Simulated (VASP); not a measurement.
# Mn (Fm-3m) in VASP: a series of runs

Mn is run at these levels: LDA; tasks: single point.

Everything below comes from runs of VASP 6.6.1. Logs are shortened: lines on timing, memory, paths and dates and some standing lists are left out, and cuts for length are marked.

### 1 The cell of the first run

The structure is cubic, space group Fm-3m (No. 225). The conventional cell has a = 3.490 Å, b = 3.490 Å, c = 3.490 Å, α = 90.00°, β = 90.00°, γ = 90.00°. Mn (site symmetry m-3m) has 12 Mn at 2.47 Å within 3.3 Å.

This isn't the form of Mn at room conditions, which is a 58-atom cubic cell.

### 2 Single point, LDA

Input file INCAR:

```
ALGO     = Normal         # electronic algorithm
EDIFF    = 1E-6           # SCF threshold, eV
ENCUT    = 500            # plane-wave cutoff, eV
GGA      = CA             # functional
GGA_COMPAT= F            
ISIF     = 2              # what is computed and relaxed
ISMEAR   = -1             # smearing method
LASPH    = T              # aspherical terms in the spheres
LCHARG   = T              # write CHGCAR
LELF     = T              # ELF
LREAL    = F              # projectors in reciprocal space
LVHAR    = T            
LWAVE    = F              # write WAVECAR
NBANDS   = 20             # bands
NELM     = 120            # most SCF steps
PREC     = Accurate       # precision mode
SIGMA    = 0.08           # smearing width, eV
```

Input file KPOINTS:

```
k-points
0
Gamma
  15 15 15
```

Input file POSCAR:

```
Mn
1.0
    0.0000000000      1.7450000000      1.7450000000
   -1.7450000000      1.7450000000      0.0000000000
   -1.7450000000     -1.7450000000      3.4900000000
Mn
2
Direct
    0.0000000000      0.0000000000      0.0000000000
    0.0000000000      0.5000000000      0.5000000000
```

Potentials or basis: VASP PAW LDA potentials, release 64 (Mn_pv).

Launch:

```
$ cat potpaw_LDA.64/Mn_pv/POTCAR > POTCAR
$ mpirun -np 1 vasp_std > vasp.out
```

OUTCAR:

```text
EDIFF = 1E-6
   ENCUT = 500
   GGA = CA
   ISIF = 2
   ISMEAR = -1
   LASPH = T
   LREAL = F
   NELM = 120
   PREC = Accurate

 ion  position               nearest neighbor table
   1  0.000  0.000  0.000-   2 2.47   2 2.47   2 2.47   2 2.47   2 2.47   2 2.47
   2  0.000  0.500  0.500-   1 2.47   1 2.47   1 2.47   1 2.47   1 2.47   1 2.47

  LATTYP: Found a trigonal (rhomboedric) cell.
 ALAT       =     4.2743596012
 COS(alpha) =     0.8333333333

  Lattice vectors:

 A1 = (  -3.4900000000,  -1.7450000000,   1.7450000000)
 A2 = (  -1.7450000000,  -3.4900000000,   1.7450000000)
 A3 = (  -1.7450000000,  -1.7450000000,   3.4900000000)

Analysis of symmetry for initial positions (statically):
=====================================================================
 Subroutine PRICEL returns following result:

  LATTYP: Found a face centered cubic cell.
 ALAT       =     3.4900000000

  Lattice vectors:

 A1 = (   1.7450000000,   1.7450000000,   0.0000000000)
 A2 = (   0.0000000000,   1.7450000000,   1.7450000000)
 A3 = (   1.7450000000,   0.0000000000,   1.7450000000)

   2 primitive cells build up your supercell.

 Routine SETGRP: Setting up the symmetry group for a
 trigonal (rhombohedral) supercell.

 Subroutine GETGRP returns: Found 12 space group operations
 (whereof 12 operations were pure point group operations)
 out of a pool of 12 trial point group operations.

The static configuration has the point symmetry D_3d.

Analysis of symmetry for dynamics (positions and initial velocities):
=====================================================================
 Subroutine PRICEL returns following result:

  LATTYP: Found a face centered cubic cell.
 ALAT       =     3.4900000000

  Lattice vectors:

 A1 = (   1.7450000000,   1.7450000000,   0.0000000000)
 A2 = (   0.0000000000,   1.7450000000,   1.7450000000)
 A3 = (   1.7450000000,   0.0000000000,   1.7450000000)

   2 primitive cells build up your supercell.

 Routine SETGRP: Setting up the symmetry group for a
 trigonal (rhombohedral) supercell.

 Subroutine GETGRP returns: Found 12 space group operations
 (whereof 12 operations were pure point group operations)
 out of a pool of 12 trial point group operations.

The dynamic configuration has the point symmetry D_3d.

 Subroutine INISYM returns: Found 12 space group operations
 (whereof 12 operations are pure point group operations),
 and found     2 'primitive' translations

----------------------------------------------------------------------------------------

                                     Primitive cell

  volume of cell :      10.6271

  direct lattice vectors                    reciprocal lattice vectors
     1.745000000  1.745000000  0.000000000     0.286532951  0.286532951 -0.286532951
     0.000000000  1.745000000  1.745000000    -0.286532951  0.286532951  0.286532951
     1.745000000  0.000000000  1.745000000     0.286532951 -0.286532951  0.286532951

  length of vectors
     2.467802666  2.467802666  2.467802666     0.496289630  0.496289630  0.496289630

  position of ions in fractional coordinates (direct lattice)
     0.000000000  0.000000000  0.000000000

  ion indices of the primitive-cell ions
   primitive index   ion index
                 1           1

----------------------------------------------------------------------------------------

 KPOINTS: k-points

Automatic generation of k-mesh.
 Grid dimensions read from file:
 generate k-points for:   15   15   15

 Generating k-lattice:

  Cartesian coordinates                     Fractional coordinates (reciprocal lattice)
     0.019102197  0.019102197  0.019102197     0.066666667  0.000000000  0.000000000
    -0.028653295  0.009551098 -0.009551098     0.000000000  0.066666667 -0.000000000
    -0.009551098 -0.009551098  0.009551098     0.000000000  0.000000000  0.066666667

  Length of vectors
     0.033085975  0.031677410  0.016542988

  Shift w.r.t. Gamma in fractional coordinates (k-lattice)
     0.000000000  0.000000000  0.000000000

 Subroutine IBZKPT returns following result:
 ===========================================

 Found    344 irreducible k-points:

 Following reciprocal coordinates:
            Coordinates               Weight
  0.000000  0.000000  0.000000      1.000000
  0.066667  0.000000  0.000000      6.000000
  0.133333  0.000000  0.000000      6.000000
  0.200000  0.000000  0.000000      6.000000
  0.266667  0.000000  0.000000      6.000000
  0.333333  0.000000  0.000000      6.000000
[... 16 lines left out ...]
  0.466667  0.133333  0.000000     12.000000
 -0.466667  0.133333 -0.000000     12.000000
 [... further k-points ...]
   k-points           NKPTS =    344   k-points in BZ     NKDIM =    344   number of bands    NBANDS=     20
   number of dos      NEDOS =    301   number of ions     NIONS =      2
   total plane-waves  NPLWV =  10368
   dimension x,y,z NGX =    18 NGY =   18 NGZ =   32
   dimension x,y,z NGXF=    36 NGYF=   36 NGZF=   64
   ions per type =               2
   NGX,Y,Z   is equivalent  to a cutoff of  12.13, 12.13, 12.45 a.u.
   NGXF,Y,Z  is equivalent  to a cutoff of  24.25, 24.25, 24.89 a.u.
 SYSTEM =  unknown system
   PREC   = accura    normal or accurate (medium, high low for compatibility)
   ISTART =      0    job   : 0-new  1-cont  2-samecut
   ICHARG =      2    charge: 1-file 2-atom 10-const
   ISPIN  =      1    spin polarized calculation?
   LNONCOLLINEAR =      F non collinear calculations
   LSORBIT =      F    spin-orbit coupling
   LASPH  =      T    aspherical Exc in radial PAW
   ENCUT  =  500.0 eV  36.75 Ry    6.06 a.u.   4.50  4.50  7.79*2*pi/ulx,y,z
   NELM   =    120;   NELMIN=  2; NELMDL= -5     # of ELM steps
   EDIFF  = 0.1E-05   stopping-criterion for ELM
   LREAL  =      F    real-space projection
   EDIFFG = 0.1E-04   stopping-criterion for IOM
   NSW    =      0    number of steps for IOM
   IBRION =     -1    ionic relax: 0-MD 1-quasi-New 2-CG
   NFREE  =      0    steps in history (QN), initial steepest desc. (CG)
   ISIF   =      2    stress and relaxation
   ISYM   =      2    0-nonsym 1-usesym 2-fastsym
   POTIM  = 0.5000    time-step for ionic-motion
   TEBEG  =    0.0;   TEEND  =   0.0 temperature during run
   PSTRESS=    0.0 pullay stress
   NELECT =      26.0000    total number of electrons
   NUPDOWN=      -1.0000    fix difference up-down
   EMIN   =  10.00;   EMAX   =-10.00  energy-range for DOS
   EFERMI =   0.00;   METHOD = LEGACY
   ISMEAR =    -1;   SIGMA  =   0.08  broadening in eV -4-tet -1-fermi 0-gaus
   EFERMI_NEDOS =   21; number of points for ismear=-14 and -15
   IALGO  =     38    algorithm
   IMIX   =      4    mixing-type and parameters
     AMIX     =   0.40;   BMIX     =  1.00
     AMIX_MAG =   1.60;   BMIX_MAG =  1.00
  volume/ion in A,a.u.               =      10.63        71.72
  Fermi-wavevector in a.u.,A,eV,Ry     =   1.750856  3.308639 41.708632  3.065498
  Thomas-Fermi vector in A             =   2.821494
   LORBIT       =      0    0 simple, 1 ext, 2 COOP (PROOUT), +10 PAW based schemes
   GGA     = CA    functional components
   LHFCALC =     F    Hartree Fock is set to
   AEXX    =    0.0000 exact exchange contribution
   IVDW    =     0    specifies the selected vdW correction
   LEPSILON=     F    determine dielectric tensor
   LRPA    =     F    only Hartree local field effects (RPA)
 non-spin polarized calculation
  energy-cutoff  :      500.00
  volume of cell :       21.25
 maximum number of plane-waves:       558
 NGX is ok and might be reduce to    18
   NGX =  9   NGY =  9   NGZ = 15

 number of electron      26.0000036 magnetization

 Free energy of the ion-electron system (eV)
  ---------------------------------------------------
  ext. energy  EPLUGINS =         0.00000000
  ---------------------------------------------------
  free energy    TOTEN  =       -20.20364168 eV

  energy without entropy =      -20.14101222  energy(sigma->0) =      -20.17232695

 E-fermi :  10.4440     XC(G=0): -14.4395

 val. band max:       10.4429248296   @ k =   0.2667   0.0667   0.0000
 cond. band min:      10.4495772474   @ k =  -0.3333   0.0000   0.0667
 fundamental gap:      0.0066524178
 Fermi energy:        10.4440374947

 k-point     1 :       0.0000    0.0000    0.0000
  band No.  band energies     occupation
      1     -37.5676      2.00000
      2     -36.8615      2.00000
      3     -36.8615      2.00000
      4     -36.7561      2.00000
      5     -36.7557      2.00000
      6     -36.7557      2.00000
[... 12 lines left out ...]
     19      19.6482      0.00000
     20      30.8355      0.00000

 k-point     2 :       0.0667    0.0000    0.0000
  band No.  band energies     occupation
      1     -37.5522      2.00000
      2     -36.8834      2.00000
      3     -36.8695      2.00000
      4     -36.7919      2.00000
      5     -36.7605      2.00000
      6     -36.7602      2.00000
[... 12 lines left out ...]
     19      19.7438      0.00000
     20      30.6982      0.00000

 k-point     3 :       0.1333    0.0000    0.0000
  band No.  band energies     occupation
      1     -37.5103      2.00000
      2     -36.9429      2.00000
      3     -36.8938      2.00000
      4     -36.8918      2.00000
      5     -36.7736      2.00000
      6     -36.7733      2.00000
[... 12 lines left out ...]
     19      20.0696      0.00000
     20      30.0016      0.00000

 k-point     4 :       0.2000    0.0000    0.0000
  band No.  band energies     occupation
      1     -37.4565      2.00000
      2     -37.0424      2.00000
      3     -37.0217      2.00000
      4     -36.9247      2.00000
      5     -36.7927      2.00000
      6     -36.7924      2.00000
[... 429 lines left out ...]
 k-point    23 :       0.4667    0.1333    0.0000
  band No.  band energies     occupation
      1     -37.4656      2.00000
      2     -37.4443      2.00000
      3     -37.1008      2.00000
      4     -37.0348      2.00000
      5     -36.9238      2.00000
      6     -36.8663      2.00000
[... 12 lines left out ...]
     19      21.5159      0.00000
     20      23.5362      0.00000

 k-point    24 :      -0.4667    0.1333   -0.0000
  band No.  band energies     occupation
      1     -37.5248      2.00000
      2     -37.4704      2.00000
      3     -37.1026      2.00000
      4     -37.0272      2.00000
      5     -36.9310      2.00000
      6     -36.8793      2.00000
[... 12 lines left out ...]
     19      19.8858      0.00000
     20      22.8384      0.00000

 [... further k-points ...]

------------------------ aborting loop because EDIFF is reached ----------------------------------------

  FORCE on cell =-STRESS in cart. coord.  units (eV):
  Direction    XX          YY          ZZ          XY          YZ          ZX
  --------------------------------------------------------------------------------------
  -------------------------------------------------------------------------------------
  Total       -2.0227873     -2.0227873     -2.0227873      0.0038543     -0.0038543     -0.0038543
  in kB     -152.4805737   -152.4805737   -152.4805737      0.2905424     -0.2905424     -0.2905424
  external PRESSURE =    -152.4805737 kB  Pullay stress =       0.0000000 kB

 VOLUME and BASIS-vectors are now :
 -----------------------------------------------------------------------------
  energy-cutoff  :      500.00
  volume of cell :       21.25
      direct lattice vectors                 reciprocal lattice vectors
     0.000000000  1.745000000  1.745000000     0.286532951  0.286532951  0.286532951
    -1.745000000  1.745000000  0.000000000    -0.429799427  0.143266476 -0.143266476
    -1.745000000 -1.745000000  3.490000000    -0.143266476 -0.143266476  0.143266476

 POSITION                                       TOTAL-FORCE (eV/Angst)
 -----------------------------------------------------------------------------------
      0.00000      0.00000      0.00000         0.000000      0.000000      0.000000
     -1.74500      0.00000      1.74500        -0.000000     -0.000000     -0.000000
 -----------------------------------------------------------------------------------
    total drift:                               -0.000000      0.000000      0.000000

  FREE ENERGIE OF THE ION-ELECTRON SYSTEM (eV)
  ---------------------------------------------------
  free  energy   TOTEN  =       -20.2036416756 eV

  energy  without entropy=      -20.1410122171  energy(sigma->0) =      -20.17232695
```

Run time: 2 min. Hardware: 1 thread of AMD EPYC 9755, shared host; peak memory 0.17 GiB.

Results:

```
Free energy            : -20.2036 eV
Pressure               : -15.2 GPa
Band gap on the k mesh : zero (bands 13 and 14 overlap by 2.60 eV)
```

Levels at points of the mesh, in eV from the Fermi level:
```
           k point  band 11  band 12  band 13  band 14  band 15  band 16
(0.00, 0.00, 0.00)    -1.16    -1.16    -1.16     0.53     0.53     0.61
```

Caveat: the cell stands under tension; the run has no spin polarisation.

### 3 Single point, LDA, collinear spin, ferromagnetic start

Input file INCAR:

```
SYSTEM = Mn
  ALGO = Normal
  EDIFF = 1E-6
  ENCUT = 500
  GGA_COMPAT = .FALSE.
  ISIF = 2
  ISMEAR = -1
  ISPIN = 2
  LASPH = .TRUE.
  LCHARG = .TRUE.
  LELF = .TRUE.
  LMAXMIX = 4
  LORBIT = 11
  LREAL = .FALSE.
  LVHAR = .TRUE.
  LWAVE = .FALSE.
  MAGMOM = 4 4
  NBANDS = 24
  NELM = 200
  PREC = Accurate
  SIGMA = 0.08
```

Input file KPOINTS:

```
k-points
0
G
  15 15 15
  0 0 0
```

POSCAR is that of step 2.

Potentials or basis: VASP PAW LDA potentials, release 64 (Mn_pv).

Launch:

```
$ cat potpaw_LDA.64/Mn_pv/POTCAR > POTCAR
$ mpirun -np 1 vasp_std > vasp.out
```

Wall time 5.7 min (1 thread of AMD EPYC 9755, shared host); peak memory 0.26 GiB.

It converged, with:

```yaml
Free_energy: -20.2036 eV
Pressure: -15.3 GPa
Band_gap_on_the_k_mesh: zero (filled and empty bands overlap)
Net_moment: 0.00 μB per cell
Valence_electrons_inside_the_program's_atomic_spheres: Mn 12.02
```

Levels at points of the mesh, in eV from the Fermi level:
Spin up:
```
           k point  band 11  band 12  band 13  band 14  band 15  band 16
(0.00, 0.00, 0.00)    -1.16    -1.16    -1.16     0.53     0.53     0.61
```
Spin down:
| k point | band 11 | band 12 | band 13 | band 14 | band 15 | band 16 |
| --- | --- | --- | --- | --- | --- | --- |
| (0.00, 0.00, 0.00) | -1.16 | -1.16 | -1.16 | 0.53 | 0.53 | 0.61 |

Caveat: the cell stands under tension; the moments typed at the start vanished in this run.
